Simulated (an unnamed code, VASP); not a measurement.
**Ta2N in VASP and in the unnamed code**

```
CELL_PARAMETERS angstrom
3.07862 0.00000 0.00000
-1.53931 2.66616 0.05332
0.00000 0.09647 4.82326
ATOMIC_POSITIONS crystal
Ta 0.66667 0.33333 0.74626
Ta 0.33333 0.66667 0.25374
N 0.00000 0.00000 0.00000
```

Change from the starting cell: strain +0.0400 x Voigt [0, 0, 0, 1, 0, 0], atoms carried along.

Alike in both runs: task single point; functional PBEsol; k mesh 18 × 18 × 10; occupations gaussian, width 0.15 eV; no spin polarisation.

```csv
,VASP,unnamed code
version,VASP 6.6.1,unnamed code
potentials or method,"VASP PAW PBE potentials, release 64 (Ta_pv, N)","scalar-relativistic, plane waves, PAW"
plane-wave cutoff (eV),520,420
valence electrons in the cell,27,31
```

The unnamed code gave:

* gap on the k mesh at the Fermi level (eV): none
* pressure (GPa): 0.5
* traceless stress, the component that is largest in VASP (GPa): -6.38
* rms of the force components (eV/Å): 0.107

Question: What did VASP give for the same quantities?

Answer: gap on the k mesh at the Fermi level (eV): none; pressure (GPa): 1.1; traceless stress, the component that is largest in VASP (GPa): -6.41; rms of the force components (eV/Å): 0.117.

VASP's potentials were made for PBE, not for PBEsol. Atom by atom the forces differ by 0.027 eV/Å (rms over components). A gap of «none» marks a metal or a gap that the smearing closes. VASP's potentials hold 27 valence electrons a cell and the unnamed code's 31, so a difference there can come from the potentials and not from the codes.

Spin-orbit coupling is off throughout.

How long it took:

- unnamed code: 36 s of wall time on 1 thread of an Intel Xeon Platinum 8259CL (Skylake/Cascade Lake), started by `dft run input.yaml --threads 1 --pin off --max-ram 2560MiB --backend cpu --events-out ev --progress --plain --runs-dir out`.

Each time is that of a single run on a shared host, so it is rough. A time includes anything else that the run computed. The unnamed code was a development build. These times show the scale of the cost.
